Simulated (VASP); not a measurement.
# ZnO (P6_3mc) in VASP: notebook

Runs on ZnO. Level: PBE. Tasks: single point.

All numbers are computed with VASP 6.6.1; they aren't measurements. Logs are shortened: lines on timing, memory, paths and dates and some standing lists are left out, and cuts for length are marked.

### Step 1. The cell of the first run

The structure is hexagonal, space group P6_3mc (No. 186). The conventional cell has a = 3.280 Å, b = 3.280 Å, c = 5.170 Å, α = 90.00°, β = 90.00°, γ = 120.00°. Within 2.6 Å of Zn (site symmetry 3m) lie 4 O at 1.96 to 2.07 Å. O (site symmetry 3m) has 4 Zn at 1.96 to 2.07 Å within 2.6 Å.

### Step 2. Single point, PBE (atoms displaced along a vibrational mode, the cell strained)

File INCAR:

```
  ALGO = Normal
  EDIFF = 1E-6
  ENCUT = 600
  GGA = PE
  GGA_COMPAT = False
  ISIF = 2
  ISMEAR = 0
  LASPH = True
  LCHARG = True
  LELF = True
  LREAL = False
  LVHAR = True
  LWAVE = False
  NBANDS = 26
  NELM = 120
  PREC = Accurate
  SIGMA = 0.05
```

File KPOINTS:

```
k-points
0
Gamma
  9 9 6
```

File POSCAR:

```
ZnO
1.0
    3.2797238684      0.0000000000      0.0000000000
   -1.6398619342      2.8403241874      0.0000000000
    0.0000000000      0.0000000000      5.1704345937
Zn O
2 2
Direct
    0.3333333333      0.6666666667     -0.0025538954
    0.6666666667      0.3333333333      0.4974461046
    0.3333333333      0.6666666667      0.3971094579
    0.6666666667      0.3333333333      0.8971094579
```

Potentials or basis: VASP PAW PBE potentials, release 64 (Zn, O).

Run with:

```
$ cat potpaw_PBE.64/Zn/POTCAR potpaw_PBE.64/O/POTCAR > POTCAR
$ mpirun -np 1 vasp_std > vasp.out
```

OUTCAR:

```text
EDIFF = 1E-6
   ENCUT = 600
   GGA = PE
   ISIF = 2
   ISMEAR = 0
   LASPH = True
   LREAL = False
   NELM = 120
   PREC = Accurate

 ion  position               nearest neighbor table
   1  0.333  0.667  0.997-   4 1.96   4 1.96   4 1.96   3 2.07
   2  0.667  0.333  0.497-   3 1.96   3 1.96   3 1.96   4 2.07
   3  0.333  0.667  0.397-   2 1.96   2 1.96   2 1.96   1 2.07
   4  0.667  0.333  0.897-   1 1.96   1 1.96   1 1.96   2 2.07

  LATTYP: Found a hexagonal cell.
 ALAT       =     3.2797238684
 C/A-ratio  =     1.5764847289

  Lattice vectors:

 A1 = (   3.2797238684,   0.0000000000,   0.0000000000)
 A2 = (  -1.6398619342,   2.8403241874,   0.0000000000)
 A3 = (   0.0000000000,   0.0000000000,   5.1704345937)

Analysis of symmetry for initial positions (statically):
=====================================================================
 Subroutine PRICEL returns:
 Original cell was already a primitive cell.

 Routine SETGRP: Setting up the symmetry group for a
 hexagonal supercell.

 Subroutine GETGRP returns: Found 12 space group operations
 (whereof  6 operations were pure point group operations)
 out of a pool of 24 trial point group operations.

The static configuration has the point symmetry C_3v.
 The point group associated with its full space group is C_6v.

Analysis of symmetry for dynamics (positions and initial velocities):
=====================================================================
 Subroutine PRICEL returns:
 Original cell was already a primitive cell.

 Routine SETGRP: Setting up the symmetry group for a
 hexagonal supercell.

 Subroutine GETGRP returns: Found 12 space group operations
 (whereof  6 operations were pure point group operations)
 out of a pool of 24 trial point group operations.

The dynamic configuration has the point symmetry C_3v.
 The point group associated with its full space group is C_6v.

 Subroutine INISYM returns: Found 12 space group operations
 (whereof  6 operations are pure point group operations),
 and found     1 'primitive' translations

----------------------------------------------------------------------------------------

                                     Primitive cell

  volume of cell :      48.1651

  direct lattice vectors                    reciprocal lattice vectors
     3.279723868  0.000000000  0.000000000     0.304903718  0.176036243  0.000000000
    -1.639861934  2.840324187  0.000000000     0.000000000  0.352072487  0.000000000
     0.000000000  0.000000000  5.170434594     0.000000000  0.000000000  0.193407340

  length of vectors
     3.279723868  3.279723868  5.170434594     0.352072487  0.352072487  0.193407340

  position of ions in fractional coordinates (direct lattice)
     0.333333333  0.666666667  0.997446105
     0.666666667  0.333333333  0.497446105
     0.333333333  0.666666667  0.397109458
     0.666666667  0.333333333  0.897109458

  ion indices of the primitive-cell ions
   primitive index   ion index
                 1           1
                 2           2
                 3           3
                 4           4

----------------------------------------------------------------------------------------

 KPOINTS: k-points

Automatic generation of k-mesh.
 Grid dimensions read from file:
 generate k-points for:    9    9    6

 Generating k-lattice:

  Cartesian coordinates                     Fractional coordinates (reciprocal lattice)
     0.033878191  0.019559583  0.000000000     0.111111111  0.000000000  0.000000000
     0.000000000  0.039119165  0.000000000     0.000000000  0.111111111  0.000000000
     0.000000000  0.000000000  0.032234557     0.000000000  0.000000000  0.166666667

  Length of vectors
     0.039119165  0.039119165  0.032234557

  Shift w.r.t. Gamma in fractional coordinates (k-lattice)
     0.000000000  0.000000000  0.000000000

 Subroutine IBZKPT returns following result:
 ===========================================

 Found     48 irreducible k-points:

 Following reciprocal coordinates:
            Coordinates               Weight
  0.000000  0.000000  0.000000      1.000000
  0.111111 -0.000000  0.000000      6.000000
  0.222222  0.000000  0.000000      6.000000
  0.333333  0.000000  0.000000      6.000000
  0.444444  0.000000  0.000000      6.000000
  0.111111  0.111111  0.000000      6.000000
[... 16 lines left out ...]
  0.333333  0.222222  0.166667     24.000000
  0.333333  0.333333  0.166667      4.000000
 [... further k-points ...]
   k-points           NKPTS =     48   k-points in BZ     NKDIM =     48   number of bands    NBANDS=     26
   number of dos      NEDOS =    301   number of ions     NIONS =      4
   total plane-waves  NPLWV =  32928
   dimension x,y,z NGX =    28 NGY =   28 NGZ =   42
   dimension x,y,z NGXF=    56 NGYF=   56 NGZF=   84
   ions per type =               2   2
   NGX,Y,Z   is equivalent  to a cutoff of  14.19, 14.19, 13.50 a.u.
   NGXF,Y,Z  is equivalent  to a cutoff of  28.39, 28.39, 27.01 a.u.
 SYSTEM =  unknown system
   PREC   = accura    normal or accurate (medium, high low for compatibility)
   ISTART =      0    job   : 0-new  1-cont  2-samecut
   ICHARG =      2    charge: 1-file 2-atom 10-const
   ISPIN  =      1    spin polarized calculation?
   LNONCOLLINEAR =      F non collinear calculations
   LSORBIT =      F    spin-orbit coupling
   LASPH  =      T    aspherical Exc in radial PAW
   ENCUT  =  600.0 eV  44.10 Ry    6.64 a.u.   6.55  6.55 10.33*2*pi/ulx,y,z
   NELM   =    120;   NELMIN=  2; NELMDL= -5     # of ELM steps
   EDIFF  = 0.1E-05   stopping-criterion for ELM
   LREAL  =      F    real-space projection
   EDIFFG = 0.1E-04   stopping-criterion for IOM
   NSW    =      0    number of steps for IOM
   IBRION =     -1    ionic relax: 0-MD 1-quasi-New 2-CG
   NFREE  =      0    steps in history (QN), initial steepest desc. (CG)
   ISIF   =      2    stress and relaxation
   ISYM   =      2    0-nonsym 1-usesym 2-fastsym
   POTIM  = 0.5000    time-step for ionic-motion
   TEBEG  =    0.0;   TEEND  =   0.0 temperature during run
   PSTRESS=    0.0 pullay stress
   NELECT =      36.0000    total number of electrons
   NUPDOWN=      -1.0000    fix difference up-down
   EMIN   =  10.00;   EMAX   =-10.00  energy-range for DOS
   EFERMI =   0.00;   METHOD = LEGACY
   ISMEAR =     0;   SIGMA  =   0.05  broadening in eV -4-tet -1-fermi 0-gaus
   EFERMI_NEDOS =   21; number of points for ismear=-14 and -15
   IALGO  =     38    algorithm
   IMIX   =      4    mixing-type and parameters
     AMIX     =   0.40;   BMIX     =  1.00
     AMIX_MAG =   1.60;   BMIX_MAG =  1.00
  volume/ion in A,a.u.               =      12.04        81.26
  Fermi-wavevector in a.u.,A,eV,Ry     =   1.485702  2.807569 30.032265  2.207309
  Thomas-Fermi vector in A             =   2.599080
   LORBIT       =      0    0 simple, 1 ext, 2 COOP (PROOUT), +10 PAW based schemes
   GGA     = PE    functional components
   LHFCALC =     F    Hartree Fock is set to
   AEXX    =    0.0000 exact exchange contribution
   IVDW    =     0    specifies the selected vdW correction
   LEPSILON=     F    determine dielectric tensor
   LRPA    =     F    only Hartree local field effects (RPA)
 non-spin polarized calculation
 Gauss-broadening in eV      SIGMA  =   0.05
  energy-cutoff  :      600.00
  volume of cell :       48.17
 maximum number of plane-waves:      1640
 NGX is ok and might be reduce to    28

 number of electron      36.0000010 magnetization

 Free energy of the ion-electron system (eV)
  ---------------------------------------------------
  ext. energy  EPLUGINS =         0.00000000
  ---------------------------------------------------
  free energy    TOTEN  =       -17.81195759 eV

  energy without entropy =      -17.81195759  energy(sigma->0) =      -17.81195759

 E-fermi :   1.4129     XC(G=0): -10.8471

 val. band max:        1.1046700033   @ k =   0.0000   0.0000   0.0000
 cond. band min:       1.9037272303   @ k =   0.0000   0.0000   0.0000
 fundamental gap:      0.7990572270
 Fermi energy:         1.4129258836

 k-point     1 :       0.0000    0.0000    0.0000
  band No.  band energies     occupation
      1     -16.8985      2.00000
      2     -16.1767      2.00000
      3      -4.6225      2.00000
      4      -4.6225      2.00000
      5      -4.5044      2.00000
      6      -4.5044      2.00000
[... 18 lines left out ...]
     25      14.9600      0.00000
     26      15.4056      0.00000

 k-point     2 :       0.1111   -0.0000    0.0000
  band No.  band energies     occupation
      1     -16.8330      2.00000
      2     -16.1483      2.00000
      3      -4.6861      2.00000
      4      -4.5727      2.00000
      5      -4.5109      2.00000
      6      -4.4451      2.00000
[... 18 lines left out ...]
     25      15.1804      0.00000
     26      15.3716      0.00000

 k-point     3 :       0.2222    0.0000    0.0000
  band No.  band energies     occupation
      1     -16.6579      2.00000
      2     -16.0808      2.00000
      3      -4.8109      2.00000
      4      -4.5256      2.00000
      5      -4.4472      2.00000
      6      -4.2819      2.00000
[... 18 lines left out ...]
     25      14.3127      0.00000
     26      15.3930      0.00000

 k-point     4 :       0.3333    0.0000    0.0000
  band No.  band energies     occupation
      1     -16.4353      2.00000
      2     -16.0195      2.00000
      3      -4.8634      2.00000
      4      -4.5506      2.00000
      5      -4.3171      2.00000
      6      -4.0608      2.00000
[... 18 lines left out ...]
     25      14.6592      0.00000
     26      15.1867      0.00000

 k-point     5 :       0.4444    0.0000    0.0000
  band No.  band energies     occupation
      1     -16.2596      2.00000
      2     -16.0048      2.00000
      3      -4.7848      2.00000
      4      -4.6121      2.00000
      5      -4.2471      2.00000
      6      -3.9309      2.00000
[... 18 lines left out ...]
     25      14.6967      0.00000
     26      15.1824      0.00000

 k-point     6 :       0.1111    0.1111    0.0000
  band No.  band energies     occupation
      1     -16.7126      2.00000
      2     -16.1003      2.00000
      3      -4.7586      2.00000
      4      -4.5229      2.00000
      5      -4.4975      2.00000
      6      -4.3544      2.00000
[... 427 lines left out ...]
 k-point    21 :       0.4444    0.1111    0.1667
  band No.  band energies     occupation
      1     -16.1906      2.00000
      2     -16.0193      2.00000
      3      -4.7265      2.00000
      4      -4.6017      2.00000
      5      -4.2428      2.00000
      6      -4.0147      2.00000
[... 18 lines left out ...]
     25      13.8480      0.00000
     26      14.9149      0.00000

 k-point    22 :       0.2222    0.2222    0.1667
  band No.  band energies     occupation
      1     -16.3036      2.00000
      2     -16.0225      2.00000
      3      -4.6988      2.00000
      4      -4.5601      2.00000
      5      -4.2416      2.00000
      6      -4.2038      2.00000
[... 18 lines left out ...]
     25      12.9524      0.00000
     26      16.1009      0.00000

 k-point    23 :       0.3333    0.2222    0.1667
  band No.  band energies     occupation
      1     -16.1592      2.00000
      2     -16.0205      2.00000
      3      -4.5666      2.00000
      4      -4.4109      2.00000
      5      -4.2442      2.00000
      6      -4.0793      2.00000
[... 18 lines left out ...]
     25      13.6285      0.00000
     26      15.1545      0.00000

 k-point    24 :       0.3333    0.3333    0.1667
  band No.  band energies     occupation
      1     -16.0649      2.00000
      2     -16.0649      2.00000
      3      -4.4381      2.00000
      4      -4.2856      2.00000
      5      -4.2856      2.00000
      6      -3.9486      2.00000
[... 18 lines left out ...]
     25      14.3789      0.00000
     26      15.3215      0.00000

 [... further k-points ...]

------------------------ aborting loop because EDIFF is reached ----------------------------------------

  FORCE on cell =-STRESS in cart. coord.  units (eV):
  Direction    XX          YY          ZZ          XY          YZ          ZX
  --------------------------------------------------------------------------------------
  -------------------------------------------------------------------------------------
  Total        1.5693468      1.5693468      0.5489008     -0.0000000     -0.0000000      0.0000000
  in kB       52.2032165     52.2032165     18.2587989     -0.0000000     -0.0000000      0.0000000
  external PRESSURE =      40.8884107 kB  Pullay stress =       0.0000000 kB

 VOLUME and BASIS-vectors are now :
 -----------------------------------------------------------------------------
  energy-cutoff  :      600.00
  volume of cell :       48.17
      direct lattice vectors                 reciprocal lattice vectors
     3.279723868  0.000000000  0.000000000     0.304903718  0.176036243  0.000000000
    -1.639861934  2.840324187  0.000000000     0.000000000  0.352072487  0.000000000
     0.000000000  0.000000000  5.170434594     0.000000000  0.000000000  0.193407340

 POSITION                                       TOTAL-FORCE (eV/Angst)
 -----------------------------------------------------------------------------------
     -0.00000      1.89355      5.15723        -0.000000     -0.000000      0.355256
      1.63986      0.94677      2.57201         0.000000      0.000000      0.355256
     -0.00000      1.89355      2.05323         0.000000      0.000000     -0.355256
      1.63986      0.94677      4.63845        -0.000000      0.000000     -0.355256
 -----------------------------------------------------------------------------------
    total drift:                               -0.000000     -0.000000      0.000058

  FREE ENERGIE OF THE ION-ELECTRON SYSTEM (eV)
  ---------------------------------------------------
  free  energy   TOTEN  =       -17.8119575855 eV

  energy  without entropy=      -17.8119575855  energy(sigma->0) =      -17.81195759
```

It took 68 s on 1 thread of Intel Xeon (Emerald Rapids), shared host; peak memory 0.2 GiB.

What came out:

| Property | Result |
| --- | --- |
| Free energy | -17.8120 eV |
| Pressure | 4.1 GPa |
| Largest force | 0.355 eV/Å |
| Band gap on the k mesh | 0.80 eV |

Forces on the atoms (eV/Å):
```
Zn   0.000  0.000  0.355
Zn   0.000  0.000  0.355
O    0.000  0.000 -0.355
O    0.000  0.000 -0.355
```

Stress tensor (GPa, compression positive):
```
5.22 0.00 0.00
0.00 5.22 0.00
0.00 0.00 1.83
```

Caveat: the cell differs from its parent crystal (atoms displaced along a vibrational mode, the cell strained); the cell stands under pressure; semilocal functionals underestimate gaps, and a narrow one can read as zero.

[end of part 1 of 2]
